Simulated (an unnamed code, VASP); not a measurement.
**WC: VASP beside the unnamed code**

```
W C
1.0
     2.90050    0.00000    0.00000
    -1.45025    2.51191    0.00000
     0.00000    0.00000    2.82900
W C
1 1
Direct
  0.91348 0.93666 0.00000
  0.66667 0.33333 0.50000
```

Alike in both runs: task single point; functional PBEsol; k mesh 6 × 6 × 6; occupations gaussian, width 0.15 eV; no spin polarisation.

```csv
,VASP,unnamed code
version,VASP 6.6.1,unnamed code
potentials or method,"VASP PAW PBE potentials, release 64 (W_sv, C_h)","scalar-relativistic, plane waves, PAW"
plane-wave cutoff (eV),1300,420
valence electrons in the cell,18,18
```

```tsv
	VASP	unnamed code	unnamed code less VASP
gap on the k mesh at the Fermi level (eV)	none	none	-
pressure (GPa)	7.8	6.6	-1.20
traceless stress, the component that is largest in VASP (GPa)	-8.05	-7.78	+0.263
rms of the force components (eV/Å)	1.775	1.767	-0.0082
```

VASP's potentials were made for PBE, not for PBEsol. Atom by atom the forces differ by 0.008 eV/Å (rms over components). A gap of «none» marks a metal or a gap that the smearing closes.

The k mesh is coarse, so the values compare programs but aren't converged. Neither program's run includes spin-orbit coupling.

How long it took:

- unnamed code: 1.9 s of wall time on 1 thread of an Intel Xeon at 2.7 GHz, started by `dft run input.yaml --threads 1 --pin off --max-ram 2560MiB --backend cpu --events-out ev --progress --plain --runs-dir out`.

Each time is that of a single run on a shared host, so it is rough. A run may also have computed things that aren't shown. The unnamed code was a development build.
